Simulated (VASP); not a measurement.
# LaF2 in VASP: a series of runs

Runs on LaF2. Level: PBE. Tasks: relaxation of shape and atoms at fixed volume, single point.

Everything below comes from runs of VASP 6.6.1. Logs are shortened: lines on timing, memory, paths and dates and some standing lists are left out, and cuts for length are marked.

**1. The cell of the first run**

Symmetry: P-3m1, No. 164, trigonal system. Conventional cell: a = 3.620 Å, b = 3.620 Å, c = 5.474 Å, α = 90.00°, β = 90.00°, γ = 120.00°. La (site symmetry -3m) has 6 F at 2.48 Å within 3.3 Å. F (site symmetry 3m) has 3 La at 2.48 Å and 12 F at 3.40 to 3.62 Å within 3.7 Å.

**2. Relaxation of shape and atoms at fixed volume, PBE (20.70 Å³/atom)**

Input file INCAR:

```
SYSTEM = LaF2
  ALGO = Normal
  EDIFF = 1E-6
  EDIFFG = -0.01
  ENCUT = 600
  GGA = PE
  IBRION = 2
  ISIF = 4
  ISMEAR = 0
  LASPH = .True.
  LCHARG = .False.
  LREAL = .False.
  LWAVE = .False.
  NELM = 60
  NSW = 60
  PREC = Accurate
  SIGMA = 0.05
```

Input file KPOINTS:

```
k-points
0
Gamma
  10 10 6
  0 0 0
```

Input file POSCAR:

```
LaF2
1.0
    3.6196134043      0.0000000000      0.0000000000
   -1.8098067021      3.1346771600      0.0000000000
    0.0000000000      0.0000000000      5.4735511041
La F
1 2
Direct
    0.0000000000      0.0000000000      0.0000000000
    0.3333333333      0.6666666667      0.2448391767
    0.6666666667      0.3333333333      0.7551608233
```

Potentials or basis: VASP PAW PBE potentials, release 64 (La, F).

Command:

```console
cat potpaw_PBE.64/La/POTCAR potpaw_PBE.64/F/POTCAR > POTCAR
mpirun -np 1 vasp_std > vasp.out
```

OUTCAR:

```text
SYSTEM = LaF2
   EDIFF = 1E-6
   EDIFFG = -0.01
   ENCUT = 600
   GGA = PE
   IBRION = 2
   ISIF = 4
   ISMEAR = 0
   LASPH = .True.
   LREAL = .False.
   NELM = 60
   NSW = 60
   PREC = Accurate

 ion  position               nearest neighbor table
   1  0.000  0.000  0.000-   2 2.48   3 2.48   2 2.48   3 2.48   3 2.48   2 2.48
   2  0.333  0.667  0.245-   1 2.48   1 2.48   1 2.48
   3  0.667  0.333  0.755-   1 2.48   1 2.48   1 2.48

  LATTYP: Found a hexagonal cell.
 ALAT       =     3.6196134043
 C/A-ratio  =     1.5121921854

  Lattice vectors:

 A1 = (   3.6196134043,   0.0000000000,   0.0000000000)
 A2 = (  -1.8098067021,   3.1346771600,   0.0000000000)
 A3 = (   0.0000000000,   0.0000000000,   5.4735511041)

Analysis of symmetry for initial positions (statically):
=====================================================================
 Subroutine PRICEL returns:
 Original cell was already a primitive cell.

 Routine SETGRP: Setting up the symmetry group for a
 hexagonal supercell.

 Subroutine GETGRP returns: Found 12 space group operations
 (whereof 12 operations were pure point group operations)
 out of a pool of 24 trial point group operations.

The static configuration has the point symmetry D_3d.

Analysis of symmetry for dynamics (positions and initial velocities):
=====================================================================
 Subroutine PRICEL returns:
 Original cell was already a primitive cell.

 Routine SETGRP: Setting up the symmetry group for a
 hexagonal supercell.

 Subroutine GETGRP returns: Found 12 space group operations
 (whereof 12 operations were pure point group operations)
 out of a pool of 24 trial point group operations.

The dynamic configuration has the point symmetry D_3d.

 Subroutine INISYM returns: Found 12 space group operations
 (whereof 12 operations are pure point group operations),
 and found     1 'primitive' translations

----------------------------------------------------------------------------------------

                                     Primitive cell

  volume of cell :      62.1047

  direct lattice vectors                    reciprocal lattice vectors
     3.619613404  0.000000000  0.000000000     0.276272598  0.159506059  0.000000000
    -1.809806702  3.134677160  0.000000000     0.000000000  0.319012118  0.000000000
     0.000000000  0.000000000  5.473551104     0.000000000  0.000000000  0.182696750

  length of vectors
     3.619613404  3.619613404  5.473551104     0.319012118  0.319012118  0.182696750

  position of ions in fractional coordinates (direct lattice)
     0.000000000  0.000000000  0.000000000
     0.333333333  0.666666667  0.244839177
     0.666666667  0.333333333  0.755160823

  ion indices of the primitive-cell ions
   primitive index   ion index
                 1           1
                 2           2
                 3           3

----------------------------------------------------------------------------------------

 KPOINTS: k-points

Automatic generation of k-mesh.
 Grid dimensions read from file:
 generate k-points for:   10   10    6

 Generating k-lattice:

  Cartesian coordinates                     Fractional coordinates (reciprocal lattice)
     0.027627260  0.015950606  0.000000000     0.100000000  0.000000000  0.000000000
     0.000000000  0.031901212  0.000000000     0.000000000  0.100000000  0.000000000
     0.000000000  0.000000000  0.030449458     0.000000000  0.000000000  0.166666667

  Length of vectors
     0.031901212  0.031901212  0.030449458

  Shift w.r.t. Gamma in fractional coordinates (k-lattice)
     0.000000000  0.000000000  0.000000000

 Subroutine IBZKPT returns following result:
 ===========================================

 Found     72 irreducible k-points:

 Following reciprocal coordinates:
            Coordinates               Weight
  0.000000  0.000000  0.000000      1.000000
  0.100000 -0.000000  0.000000      6.000000
  0.200000 -0.000000  0.000000      6.000000
  0.300000 -0.000000  0.000000      6.000000
  0.400000 -0.000000  0.000000      6.000000
  0.500000 -0.000000  0.000000      3.000000
[... 16 lines left out ...]
  0.000000  0.400000  0.166667      6.000000
  0.500000 -0.000000  0.166667      6.000000
 [... further k-points ...]
   k-points           NKPTS =     72   k-points in BZ     NKDIM =     72   number of bands    NBANDS=     16
   number of dos      NEDOS =    301   number of ions     NIONS =      3
   total plane-waves  NPLWV =  43200
   dimension x,y,z NGX =    30 NGY =   30 NGZ =   48
   dimension x,y,z NGXF=    60 NGYF=   60 NGZF=   96
   ions per type =               1   2
   NGX,Y,Z   is equivalent  to a cutoff of  13.78, 13.78, 14.58 a.u.
   NGXF,Y,Z  is equivalent  to a cutoff of  27.56, 27.56, 29.16 a.u.
 SYSTEM =  LaF2
   PREC   = accura    normal or accurate (medium, high low for compatibility)
   ISTART =      0    job   : 0-new  1-cont  2-samecut
   ICHARG =      2    charge: 1-file 2-atom 10-const
   ISPIN  =      1    spin polarized calculation?
   LNONCOLLINEAR =      F non collinear calculations
   LSORBIT =      F    spin-orbit coupling
   LASPH  =      T    aspherical Exc in radial PAW
   ENCUT  =  600.0 eV  44.10 Ry    6.64 a.u.   7.23  7.23 10.93*2*pi/ulx,y,z
   NELM   =     60;   NELMIN=  2; NELMDL= -5     # of ELM steps
   EDIFF  = 0.1E-05   stopping-criterion for ELM
   LREAL  =      F    real-space projection
   EDIFFG = -.1E-01   stopping-criterion for IOM
   NSW    =     60    number of steps for IOM
   IBRION =      2    ionic relax: 0-MD 1-quasi-New 2-CG
   NFREE  =      1    steps in history (QN), initial steepest desc. (CG)
   ISIF   =      4    stress and relaxation
   ISYM   =      2    0-nonsym 1-usesym 2-fastsym
   POTIM  = 0.5000    time-step for ionic-motion
   TEBEG  =    0.0;   TEEND  =   0.0 temperature during run
   PSTRESS=    0.0 pullay stress
   NELECT =      25.0000    total number of electrons
   NUPDOWN=      -1.0000    fix difference up-down
   EMIN   =  10.00;   EMAX   =-10.00  energy-range for DOS
   EFERMI =   0.00;   METHOD = LEGACY
   ISMEAR =     0;   SIGMA  =   0.05  broadening in eV -4-tet -1-fermi 0-gaus
   EFERMI_NEDOS =   21; number of points for ismear=-14 and -15
   IALGO  =     38    algorithm
   IMIX   =      4    mixing-type and parameters
     AMIX     =   0.40;   BMIX     =  1.00
     AMIX_MAG =   1.60;   BMIX_MAG =  1.00
  volume/ion in A,a.u.               =      20.70       139.70
  Fermi-wavevector in a.u.,A,eV,Ry     =   1.208779  2.284260 19.880095  1.461146
  Thomas-Fermi vector in A             =   2.344376
   LORBIT       =      0    0 simple, 1 ext, 2 COOP (PROOUT), +10 PAW based schemes
   GGA     = PE    functional components
   LHFCALC =     F    Hartree Fock is set to
   AEXX    =    0.0000 exact exchange contribution
   IVDW    =     0    specifies the selected vdW correction
   LEPSILON=     F    determine dielectric tensor
   LRPA    =     F    only Hartree local field effects (RPA)
 conjugate gradient relaxation of ions
 non-spin polarized calculation
 Gauss-broadening in eV      SIGMA  =   0.05
  energy-cutoff  :      600.00
  volume of cell :       62.10
 maximum number of plane-waves:      2098
 NGX is ok and might be reduce to    30
   NGX = 15   NGY = 15   NGZ = 21

--------------------------------------- Ionic step        1  -------------------------------------------

 number of electron      24.9999993 magnetization

 Free energy of the ion-electron system (eV)
  ---------------------------------------------------
  ext. energy  EPLUGINS =         0.00000000
  ---------------------------------------------------
  free energy    TOTEN  =       -18.23226933 eV

  energy without entropy =      -18.22503136  energy(sigma->0) =      -18.22865035

------------------------ aborting loop because EDIFF is reached ----------------------------------------

  FORCE on cell =-STRESS in cart. coord.  units (eV):
  Direction    XX          YY          ZZ          XY          YZ          ZX
  --------------------------------------------------------------------------------------
  -------------------------------------------------------------------------------------
  Total        0.5164097      0.5164097      0.3262326      0.0000000      0.0000000      0.0000000
  in kB       13.3223487     13.3223487      8.4161548      0.0000000      0.0000000      0.0000000
  external PRESSURE =      11.6869508 kB  Pullay stress =       0.0000000 kB
[... 170 lines left out ...]
  energy  without entropy=      -18.2303003996  energy(sigma->0) =      -18.23381294

--------------------------------------- Ionic step        6  -------------------------------------------

 number of electron      24.9999982 magnetization

 Free energy of the ion-electron system (eV)
  ---------------------------------------------------
  ext. energy  EPLUGINS =         0.00000000
  ---------------------------------------------------
  free energy    TOTEN  =       -18.23755561 eV

  energy without entropy =      -18.23067367  energy(sigma->0) =      -18.23411464

 E-fermi :   6.0224     XC(G=0):  -8.6165

 val. band max:        6.0201429457   @ k =   0.4000   0.2000   0.1667
 cond. band min:       6.0335478116   @ k =   0.2000   0.1000   0.1667
 fundamental gap:      0.0134048659
 Fermi energy:         6.0224276804

 k-point     1 :       0.0000    0.0000    0.0000
  band No.  band energies     occupation
      1     -27.9829      2.00000
      2     -19.6859      2.00000
      3     -19.3566      2.00000
      4     -11.1272      2.00000
      5     -11.0135      2.00000
      6     -11.0135      2.00000
[... 8 lines left out ...]
     15       7.0536      0.00000
     16       7.2860      0.00000
[... 420 lines left out ...]
  band No.  band energies     occupation
      1     -27.7148      2.00000
      2     -19.7837      2.00000
      3     -19.5200      2.00000
      4     -11.9334      2.00000
      5     -11.3997      2.00000
      6     -11.3690      2.00000
[... 8 lines left out ...]
     15       6.9803      0.00000
     16       7.1654      0.00000

 [... further k-points ...]

------------------------ aborting loop because EDIFF is reached ----------------------------------------

  FORCE on cell =-STRESS in cart. coord.  units (eV):
  Direction    XX          YY          ZZ          XY          YZ          ZX
  --------------------------------------------------------------------------------------
  -------------------------------------------------------------------------------------
  Total       -0.0580016     -0.0580016     -0.0471803     -0.0000000      0.0000000      0.0000000
  in kB       -1.4963261     -1.4963261     -1.2171591     -0.0000000      0.0000000      0.0000000
  external PRESSURE =      -1.4032704 kB  Pullay stress =       0.0000000 kB
[... 18 lines left out ...]
  FREE ENERGIE OF THE ION-ELECTRON SYSTEM (eV)
  ---------------------------------------------------
  free  energy   TOTEN  =       -18.2375556140 eV

  energy  without entropy=      -18.2306736692  energy(sigma->0) =      -18.23411464

 reached required accuracy - stopping structural energy minimisation
```

Wall time 6.2 min (1 thread of Intel Xeon 8259CL, shared host); peak memory 0.28 GiB.

Results:

- Free energy: -18.2376 eV
- Energy gained by relaxing: 1.8 meV/atom
- Ionic steps: 6
- Pressure after relaxing: -0.1 GPa
- Band gap on the k mesh: zero (an odd number of electrons rules out a gap without spin polarisation)

Step by step:
```csv
step,energy change (eV),largest force (eV/Å),pressure (GPa),volume (Å³)
1,0.0000,0.1510,1.17,62.10
2,-0.0022,0.1035,0.84,62.10
3,-0.0046,0.0353,-0.13,62.10
4,-0.0047,0.0235,-0.03,62.10
5,-0.0051,0.0135,-0.07,62.10
6,-0.0053,0.0016,-0.14,62.10
```

Final structure:
```cif
data_structure
_symmetry_space_group_name_H-M 'P 1'
_symmetry_Int_Tables_number 1
_cell_length_a 3.6487
_cell_length_b 3.6487
_cell_length_c 5.3867
_cell_angle_alpha 90.000
_cell_angle_beta 90.000
_cell_angle_gamma 120.000
_cell_volume 62.10
loop_
_atom_site_label
_atom_site_type_symbol
_atom_site_fract_x
_atom_site_fract_y
_atom_site_fract_z
_atom_site_occupancy
La1 La 0.00000 0.00000 0.00000 1
F1 F 0.33333 0.66667 0.24962 1
F2 F 0.66667 0.33333 0.75038 1
```

Caveat: spin-orbit coupling is left out, which moves the levels of the heavy elements; an odd number of electrons without spin polarisation forces a metal; a magnetic or distorted state may lie lower.

**3. Single point, PBE**

This run uses another cell than the first one, of 21.56 Å³/atom.

Input file INCAR:

```
SYSTEM = LaF2
PREC = Accurate ; ENCUT = 520
EDIFF = 1E-6 ; ISMEAR = 0
SIGMA = 0.05 ; LREAL = .False.
LASPH = .True. ; NELM = 60
ALGO = Normal ; ISIF = 2
LWAVE = .False. ; LCHARG = .True.
GGA = PE ; LELF = .True.
LVHAR = .True. ; NBANDS = 20
```

Input file KPOINTS:

```
Automatic mesh
0
Gamma
  10 10 6
  0 0 0
```

Input file POSCAR:

```
LaF2
1.0
    3.6514084480     -0.0182570422      0.0000000000
   -1.8415152864      3.1713409967      0.0000000000
    0.0000000000      0.0000000000      5.6027531424
La F
1 2
Direct
    0.0000000000      0.0000000000      0.0000000000
    0.3333333333      0.6666666667      0.2401196039
    0.6666666667      0.3333333333      0.7598803961
```

Potentials or basis: VASP PAW PBE potentials, release 64 (La, F).

Command:

```console
cat potpaw_PBE.64/La/POTCAR potpaw_PBE.64/F/POTCAR > POTCAR
mpirun -np 1 vasp_std > vasp.out
```

Run time: 3.9 min. Hardware: 1 thread of Intel Xeon 8259CL, shared host; peak memory 0.51 GiB.

Results (log left out):

| Item | Value |
| --- | --- |
| Free energy | -18.2342 eV |
| Pressure | -0.2 GPa |
| Largest force | 0.024 eV/Å |
| Band gap on the k mesh | zero (an odd number of electrons rules out a gap without spin polarisation) |

Forces in eV/Å, atoms in the order of the input:
```
La   0.000  0.000  0.000
F   -0.024  0.000 -0.005
F    0.024  0.000  0.005
```

Stress tensor (GPa, compression positive):
```
-0.24  0.24 -0.17
 0.24 -0.25  0.00
-0.17  0.00 -0.23
```

Levels at points of the mesh, in eV from the Fermi level:
```tsv
k point	band 8	band 9	band 10	band 11	band 12	band 13	band 14	band 15	band 16	band 17
(0.00, 0.00, 0.00)	-7.56	-7.54	-6.77	-6.76	-6.73	0.12	0.65	1.03	1.26	1.26
(0.50, 0.00, 0.00)	-7.39	-7.26	-6.85	-6.63	-6.37	-0.48	0.93	0.95	1.14	1.30
(0.00, 0.50, 0.00)	-7.39	-7.25	-6.86	-6.63	-6.38	-0.49	0.93	0.95	1.14	1.30
(0.50, 0.50, 0.00)	-7.38	-7.25	-6.86	-6.63	-6.40	-0.49	0.93	0.96	1.14	1.30
(0.00, 0.00, 0.50)	-7.52	-7.41	-7.11	-6.81	-6.79	0.63	0.66	1.27	1.27	1.44
(0.50, 0.00, 0.50)	-7.46	-7.19	-6.69	-6.57	-6.48	-0.39	0.93	0.95	1.13	1.25
(0.00, 0.50, 0.50)	-7.45	-7.18	-6.70	-6.57	-6.49	-0.40	0.93	0.96	1.13	1.25
(0.50, 0.50, 0.50)	-7.44	-7.17	-6.70	-6.56	-6.49	-0.41	0.93	0.96	1.13	1.25
```

Caveat: spin-orbit coupling is left out, which moves the levels of the heavy elements; an odd number of electrons without spin polarisation forces a metal; a magnetic or distorted state may lie lower.
